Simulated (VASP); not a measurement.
# SnO2 (Fm-3m) in VASP: single point with HSE06

Aim: the single point of SnO2 with HSE06.

Program: VASP 6.6.1. These are calculated values, not measurements. Logs are shortened: lines on timing, memory, paths and dates and some standing lists are left out, and cuts for length are marked.

## (1) The cell of the first run

It takes space group Fm-3m (No. 225, cubic). The conventional cell has a = 5.119 Å, b = 5.119 Å, c = 5.119 Å, α = 90.00°, β = 90.00°, γ = 90.00°. Sn (site symmetry m-3m) has 8 O at 2.22 Å within 2.9 Å. Within 2.9 Å of O (site symmetry -43m) lie 4 Sn at 2.22 Å and 6 O at 2.56 Å.

## (2) Single point, HSE06 (strain +1.0%)

Contents of POSCAR:

```
SnO2
1.0
    0.0000000000      2.5595616802      2.5595616802
    2.5595616802      0.0000000000      2.5595616802
    2.5595616802      2.5595616802      0.0000000000
Sn O
1 2
Direct
    0.0000000000      0.0000000000      0.0000000000
    0.2500000000      0.2500000000      0.2500000000
    0.7500000000      0.7500000000      0.7500000000
```

Contents of INCAR.step1:

```
ALGO = Normal ; EDIFF = 1E-5
ENCUT = 520 ; GGA = PE
ISIF = 2 ; ISMEAR = -1
LASPH = T ; LREAL = F
LWAVE = T ; NBANDS = 20
NELM = 100 ; PREC = Accurate
SIGMA = 0.02
```

Contents of INCAR.step2:

```
ALGO = Normal ; EDIFF = 1E-6
ENCUT = 520 ; GGA = PE
HFSCREEN = 0.2079 ; ISIF = 2
ISMEAR = -1 ; ISTART = 1
LASPH = T ; LCHARG = T
LELF = T ; LHFCALC = T
LREAL = F ; LVHAR = T
LWAVE = F ; NBANDS = 20
NELM = 100 ; PREC = Accurate
PRECFOCK = Normal ; SIGMA = 0.02
```

Contents of KPOINTS:

```
k-points
0
Gamma
  6 6 6
```

Potentials or basis: VASP PAW PBE potentials, release 64 (Sn_d, O).

Launch:

```sh
$ cat potpaw_PBE.64/Sn_d/POTCAR potpaw_PBE.64/O/POTCAR > POTCAR
$ cp INCAR.step1 INCAR
$ mpirun -np 1 vasp_std > vasp.out
$ cp INCAR.step2 INCAR
$ mpirun -np 1 vasp_std > vasp.out
```

OUTCAR:

```text
EDIFF = 1E-6
   ENCUT = 520
   GGA = PE
   HFSCREEN = 0.2079
   ISIF = 2
   ISMEAR = -1
   ISTART = 1
   LASPH = T
   LHFCALC = T
   LREAL = F
   NELM = 100
   PREC = Accurate
   PRECFOCK = Normal

 ion  position               nearest neighbor table
   1  0.000  0.000  0.000-   3 2.22   3 2.22   3 2.22   2 2.22   3 2.22   2 2.22   2 2.22   2 2.22

   2  0.250  0.250  0.250-   1 2.22   1 2.22   1 2.22   1 2.22
   3  0.750  0.750  0.750-   1 2.22   1 2.22   1 2.22   1 2.22

  LATTYP: Found a face centered cubic cell.
 ALAT       =     5.1191233604

  Lattice vectors:

 A1 = (   0.0000000000,   2.5595616802,   2.5595616802)
 A2 = (   2.5595616802,   0.0000000000,   2.5595616802)
 A3 = (   2.5595616802,   2.5595616802,   0.0000000000)

Analysis of symmetry for initial positions (statically):
=====================================================================
 Subroutine PRICEL returns:
 Original cell was already a primitive cell.

 Routine SETGRP: Setting up the symmetry group for a
 face centered cubic supercell.

 Subroutine GETGRP returns: Found 48 space group operations
 (whereof 48 operations were pure point group operations)
 out of a pool of 48 trial point group operations.

The static configuration has the point symmetry O_h .

Analysis of symmetry for dynamics (positions and initial velocities):
=====================================================================
 Subroutine PRICEL returns:
 Original cell was already a primitive cell.

 Routine SETGRP: Setting up the symmetry group for a
 face centered cubic supercell.

 Subroutine GETGRP returns: Found 48 space group operations
 (whereof 48 operations were pure point group operations)
 out of a pool of 48 trial point group operations.

The dynamic configuration has the point symmetry O_h .

 Subroutine INISYM returns: Found 48 space group operations
 (whereof 48 operations are pure point group operations),
 and found     1 'primitive' translations

----------------------------------------------------------------------------------------

                                     Primitive cell

  volume of cell :      33.5372

  direct lattice vectors                    reciprocal lattice vectors
     0.000000000  2.559561680  2.559561680    -0.195345947  0.195345947  0.195345947
     2.559561680  0.000000000  2.559561680     0.195345947 -0.195345947  0.195345947
     2.559561680  2.559561680  0.000000000     0.195345947  0.195345947 -0.195345947

  length of vectors
     3.619766842  3.619766842  3.619766842     0.338349105  0.338349105  0.338349105

  position of ions in fractional coordinates (direct lattice)
     0.000000000  0.000000000  0.000000000
     0.250000000  0.250000000  0.250000000
     0.750000000  0.750000000  0.750000000

  ion indices of the primitive-cell ions
   primitive index   ion index
                 1           1
                 2           2
                 3           3

----------------------------------------------------------------------------------------

 KPOINTS: k-points

Automatic generation of k-mesh.
 Grid dimensions read from file:
 generate k-points for:    6    6    6

 Generating k-lattice:

  Cartesian coordinates                     Fractional coordinates (reciprocal lattice)
    -0.032557658  0.032557658  0.032557658     0.166666667  0.000000000  0.000000000
     0.032557658 -0.032557658  0.032557658     0.000000000  0.166666667  0.000000000
     0.032557658  0.032557658 -0.032557658     0.000000000  0.000000000  0.166666667

  Length of vectors
     0.056391518  0.056391518  0.056391518

  Shift w.r.t. Gamma in fractional coordinates (k-lattice)
     0.000000000  0.000000000  0.000000000

 Subroutine IBZKPT returns following result:
 ===========================================

 Found     16 irreducible k-points:

 Following reciprocal coordinates:
            Coordinates               Weight
  0.000000  0.000000  0.000000      1.000000
  0.166667  0.000000  0.000000      8.000000
  0.333333  0.000000  0.000000      8.000000
  0.500000  0.000000  0.000000      4.000000
  0.166667  0.166667  0.000000      6.000000
  0.333333  0.166667  0.000000     24.000000
[... 8 lines left out ...]
 -0.333333  0.333333  0.166667     24.000000
 -0.333333  0.500000  0.166667     12.000000
   k-points           NKPTS =     16   k-points in BZ     NKDIM =    216   number of bands    NBANDS=     20
   number of dos      NEDOS =    301   number of ions     NIONS =      3
   total plane-waves  NPLWV =  21952
   dimension x,y,z NGX =    28 NGY =   28 NGZ =   28
   dimension x,y,z NGXF=    56 NGYF=   56 NGZF=   56
   ions per type =               1   2
   NGX,Y,Z   is equivalent  to a cutoff of  12.86, 12.86, 12.86 a.u.
   NGXF,Y,Z  is equivalent  to a cutoff of  25.72, 25.72, 25.72 a.u.
 SYSTEM =  unknown system
   PREC   = accura    normal or accurate (medium, high low for compatibility)
   ISTART =      1    job   : 0-new  1-cont  2-samecut
   ICHARG =      0    charge: 1-file 2-atom 10-const
   ISPIN  =      1    spin polarized calculation?
   LNONCOLLINEAR =      F non collinear calculations
   LSORBIT =      F    spin-orbit coupling
   LASPH  =      T    aspherical Exc in radial PAW
   ENCUT  =  520.0 eV  38.22 Ry    6.18 a.u.   6.73  6.73  6.73*2*pi/ulx,y,z
   NELM   =    100;   NELMIN=  2; NELMDL=  0     # of ELM steps
   EDIFF  = 0.1E-05   stopping-criterion for ELM
   LREAL  =      F    real-space projection
   EDIFFG = 0.1E-04   stopping-criterion for IOM
   NSW    =      0    number of steps for IOM
   IBRION =     -1    ionic relax: 0-MD 1-quasi-New 2-CG
   NFREE  =      0    steps in history (QN), initial steepest desc. (CG)
   ISIF   =      2    stress and relaxation
   ISYM   =      3    0-nonsym 1-usesym 2-fastsym
   POTIM  = 0.5000    time-step for ionic-motion
   TEBEG  =    0.0;   TEEND  =   0.0 temperature during run
   PSTRESS=    0.0 pullay stress
   NELECT =      26.0000    total number of electrons
   NUPDOWN=      -1.0000    fix difference up-down
   EMIN   =  10.00;   EMAX   =-10.00  energy-range for DOS
   EFERMI =   0.00;   METHOD = LEGACY
   ISMEAR =    -1;   SIGMA  =   0.02  broadening in eV -4-tet -1-fermi 0-gaus
   EFERMI_NEDOS =   21; number of points for ismear=-14 and -15
   IALGO  =     38    algorithm
   IMIX   =      1    mixing-type and parameters
     AMIX     =   0.40;   BMIX     =  1.00
     AMIX_MAG =   1.60;   BMIX_MAG =  1.00
  volume/ion in A,a.u.               =      11.18        75.44
  Fermi-wavevector in a.u.,A,eV,Ry     =   1.503916  2.841990 30.773173  2.261764
  Thomas-Fermi vector in A             =   2.614964
   LORBIT       =      0    0 simple, 1 ext, 2 COOP (PROOUT), +10 PAW based schemes
   GGA     = PE    functional components
   LHFCALC =     T    Hartree Fock is set to
   PRECFOCK=normal    Normal, Fast or Accurate (Low or Medium for compatibility)
   ENCUT4O =  -1.0   cutoff for four orbital integrals eV
   NKREDX  =     1    reduce k-point grid by
   NKREDY  =     1    reduce k-point grid by
   NKREDZ  =     1    reduce k-point grid by
   AEXX    =    0.2500 exact exchange contribution
   HFSCREEN=    0.2079 screening length (either q_TF or 0.3 A-1)
   HFSCREENC=   0.2079 screening length for correlation (either q_TF or 0.3 A-1)
   ENCUTFOCK=  -1.0 apply spherical cutoff to Coloumb kernel
   IVDW    =     0    specifies the selected vdW correction
   LEPSILON=     F    determine dielectric tensor
   LRPA    =     F    only Hartree local field effects (RPA)
 non-spin polarized calculation
  energy-cutoff  :      520.00
  volume of cell :       33.54
 maximum number of plane-waves:       934
  NGX = 24; NGY = 24; NGZ = 24

 number of electron      25.9999985 magnetization

 Free energy of the ion-electron system (eV)
  ---------------------------------------------------
  ext. energy  EPLUGINS =         0.00000000
  ---------------------------------------------------
  free energy    TOTEN  =       -22.74749232 eV

  energy without entropy =      -22.74749232  energy(sigma->0) =      -22.74749232

 E-fermi :   6.9572     XC(G=0):  -9.6204

 val. band max:        6.5159151256   @ k =  -0.3333   0.5000   0.1667
 cond. band min:       7.8581138474   @ k =   0.0000   0.0000   0.0000
 fundamental gap:      1.3421987218
 Fermi energy:         6.9571931694

 k-point     1 :       0.0000    0.0000    0.0000
  band No.  band energies     occupation
      1     -15.6365      2.00000
      2     -15.6365      2.00000
      3     -15.6365      2.00000
      4     -15.4605      2.00000
      5     -15.4605      2.00000
      6     -14.6397      2.00000
[... 12 lines left out ...]
     19      23.4286      0.00000
     20      23.4286      0.00000

 k-point     2 :       0.1667    0.0000    0.0000
  band No.  band energies     occupation
      1     -15.7540      2.00000
      2     -15.6172      2.00000
      3     -15.6172      2.00000
      4     -15.4608      2.00000
      5     -15.4608      2.00000
      6     -14.3391      2.00000
[... 12 lines left out ...]
     19      23.5503      0.00000
     20      23.5503      0.00000

 k-point     3 :       0.3333    0.0000    0.0000
  band No.  band energies     occupation
      1     -16.0078      2.00000
      2     -15.5902      2.00000
      3     -15.5902      2.00000
      4     -15.4490      2.00000
      5     -15.4490      2.00000
      6     -13.4431      2.00000
[... 12 lines left out ...]
     19      23.7059      0.00000
     20      24.4944      0.00000

 k-point     4 :       0.5000    0.0000    0.0000
  band No.  band energies     occupation
      1     -16.1310      2.00000
      2     -15.5841      2.00000
      3     -15.5841      2.00000
      4     -15.4355      2.00000
      5     -15.4355      2.00000
      6     -12.5176      2.00000
[... 245 lines left out ...]
 k-point    15 :      -0.3333    0.3333    0.1667
  band No.  band energies     occupation
      1     -15.9766      2.00000
      2     -15.8476      2.00000
      3     -15.5072      2.00000
      4     -15.4918      2.00000
      5     -15.4460      2.00000
      6     -11.9449      2.00000
[... 12 lines left out ...]
     19      24.5307      0.00000
     20      27.5501      0.00000

 k-point    16 :      -0.3333    0.5000    0.1667
  band No.  band energies     occupation
      1     -16.0882      2.00000
      2     -15.7343      2.00000
      3     -15.5105      2.00000
      4     -15.4776      2.00000
      5     -15.4381      2.00000
      6     -12.3146      2.00000
[... 12 lines left out ...]
     19      25.5743      0.00000
     20      26.5093      0.00000

------------------------ aborting loop because EDIFF is reached ----------------------------------------

  FORCE on cell =-STRESS in cart. coord.  units (eV):
  Direction    XX          YY          ZZ          XY          YZ          ZX
  --------------------------------------------------------------------------------------
  -------------------------------------------------------------------------------------
  Total       -1.7549342     -1.7549342     -1.7549342      0.0000000      0.0000000      0.0000000
  in kB      -83.8387193    -83.8387193    -83.8387193      0.0000000      0.0000000      0.0000000
  external PRESSURE =     -83.8387193 kB  Pullay stress =       0.0000000 kB

 VOLUME and BASIS-vectors are now :
 -----------------------------------------------------------------------------
  energy-cutoff  :      520.00
  volume of cell :       33.54
      direct lattice vectors                 reciprocal lattice vectors
     0.000000000  2.559561680  2.559561680    -0.195345947  0.195345947  0.195345947
     2.559561680  0.000000000  2.559561680     0.195345947 -0.195345947  0.195345947
     2.559561680  2.559561680  0.000000000     0.195345947  0.195345947 -0.195345947

 POSITION                                       TOTAL-FORCE (eV/Angst)
 -----------------------------------------------------------------------------------
      0.00000      0.00000      0.00000        -0.000000      0.000000      0.000000
      1.27978      1.27978      1.27978         0.000000      0.000000     -0.000000
      3.83934      3.83934      3.83934        -0.000000     -0.000000      0.000000
 -----------------------------------------------------------------------------------
    total drift:                                0.000007     -0.000001      0.000006

  FREE ENERGIE OF THE ION-ELECTRON SYSTEM (eV)
  ---------------------------------------------------
  free  energy   TOTEN  =       -22.7474923185 eV

  energy  without entropy=      -22.7474923185  energy(sigma->0) =      -22.74749232
```

Wall time 2.6 h (1 thread of Oxide Virtual Turin-like, shared host); peak memory 0.25 GiB.

What came out:

| Item | Value |
| --- | --- |
| Free energy | -22.7475 eV |
| Pressure | -8.4 GPa |
| Band gap on the k mesh | 1.34 eV (least direct gap 2.74 eV) |

Levels at points of the mesh, in eV from the valence-band top:
```
           k point  band 10  band 11  band 12  band 13  band 14  band 15  band 16  band 17
(0.00, 0.00, 0.00)    -3.08    -1.40    -1.40    -1.40     1.34     8.68     8.68     8.68
(0.50, 0.00, 0.00)    -3.52    -3.52    -2.22    -2.22     6.31     9.63    12.14    12.14
(0.50, 0.50, 0.00)    -5.74    -0.18    -0.18    -0.10     4.68     8.69    11.62    14.15
```

Caveat: the cell differs from its parent crystal (strain +1.0%); the cell stands under tension; the structure was generated, so it needn't be the stable form of SnO2; the PAW data sets were made with another functional, which shifts forces and pressure a little; spin-orbit coupling is left out, which moves the levels of the heavy elements. A k mesh can miss the band edges.
